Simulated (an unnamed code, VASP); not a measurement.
**ScAgTe2: VASP beside the unnamed code**

```
Ag Sc Te
1.0
     2.10601    1.21590    7.00563
    -2.10601    1.21590    7.00563
     0.00000   -2.43181    7.00563
Ag Sc Te
1 1 2
Direct
  0.00000 0.00000 0.00000
  0.50000 0.50000 0.50000
  0.24654 0.24654 0.24654
  0.75346 0.75346 0.75346
```

Alike in both runs: task single point; functional PBEsol; k mesh 6 × 6 × 6; no spin polarisation.

|  | VASP | unnamed code |
| --- | --- | --- |
| version | VASP 6.6.1 | unnamed code |
| potentials or method | VASP PAW PBE potentials, release 64 (Ag, Sc_sv, Te) | plane waves, PAW |
| plane-wave cutoff (eV) | 520 | 420 |
| occupations | gaussian, width 0.01 eV | fixed |
| valence electrons in the cell | 34 | 62 |

```tsv
	VASP	unnamed code	unnamed code less VASP
gap on the k mesh at the Fermi level (eV)	0.23	0.24	+0.011
pressure (GPa)	-2.6	-2.6	-0.07
traceless stress, the component that is largest in VASP (GPa)	-0.09	-0.09	0.000
rms of the force components (eV/Å)	0.056	0.048	-0.0082
```

VASP's potentials were made for PBE, not for PBEsol. Atom by atom the forces differ by 0.008 eV/Å (rms over components). VASP's potentials hold 34 valence electrons a cell and the unnamed code's 62, so a difference there can come from the potentials and not from the codes.

Spin-orbit coupling is off throughout.

How long it took:

- unnamed code: 2.1 s of wall time on 4 threads of an Arm Neoverse V1, started by `dft run input.yaml --threads 4 --pin off --max-ram 3686MiB --backend cpu --events-out ev --progress --plain --runs-dir out`.

Each run was timed once on a shared host, so it is rough. A time includes anything else that the run computed. The unnamed code was a development build. These times show the scale of the cost.
